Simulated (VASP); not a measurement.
A run of VASP 6.6.1 is set up as follows.

Contents of INCAR:

```
PREC = Accurate
ENCUT = 520
EDIFF = 1E-6
ISMEAR = 0
SIGMA = 0.1
LREAL = F
LASPH = T
NELM = 80
ALGO = Normal
ISIF = 2
LWAVE = F
LCHARG = T
GGA = PE
LELF = T
LVHAR = T
NBANDS = 46
```

Contents of KPOINTS:

```
Automatic mesh
0
Gamma
  3 3 4
```

File POSCAR:

```
Al2GaN3
1.0
    5.4685279571      0.0000000000      0.0000000000
   -2.7342639785      4.7358841321      0.0000000000
    0.0000000000      0.0000000000      5.1031560700
Al Ga N
4 2 6
Direct
    0.6687973566      0.0000000000     -0.0027452998
    0.3312026434      0.3312026434     -0.0027452998
    0.0000000000      0.6687973566     -0.0027452998
    0.0000000000      0.0000000000      0.4986360208
    0.6666666667      0.3333333333      0.4985224039
    0.3333333333      0.6666666667      0.4985224039
    0.6755291097      0.0000000000      0.3715540653
    0.3244708903      0.3244708903      0.3715540653
    0.0000000000      0.6755291097      0.3715540653
    0.0000000000      0.0000000000      0.8738579029
    0.6666666667      0.3333333333      0.8870174860
    0.3333333333      0.6666666667      0.8870174860
```

Potentials or basis: VASP PAW PBE potentials, release 64 (Al, Ga_d, N).

The run is started by

```sh
$ cat potpaw_PBE.64/Al/POTCAR potpaw_PBE.64/Ga_d/POTCAR potpaw_PBE.64/N/POTCAR > POTCAR
$ mpirun -np 1 vasp_std > vasp.out
```

Predict the largest force.

0.024 eV/Å.

What does it give for the band gap on the k mesh?

3.21 eV.

Predict the pressure.

-0.2 GPa.

Forces on the atoms (eV/Å):
```
Al   0.000  0.000  0.001
Al   0.000  0.000  0.001
Al   0.000  0.000  0.001
Al   0.000  0.000  0.000
Ga   0.000  0.000 -0.001
Ga   0.000  0.000 -0.001
N    0.021  0.000 -0.012
N   -0.011 -0.018 -0.012
N   -0.011  0.018 -0.012
N    0.000  0.000 -0.005
N    0.000  0.000  0.020
N    0.000  0.000  0.020
```

Caveat: the k points lie up to 0.44 Å⁻¹ apart.

Time and hardware: the PBE single point behind this (12 atoms in its input) needed 46 s of wall time on one MPI rank of Intel Xeon 6975P-C (Granite Rapids). The host was shared with other jobs.
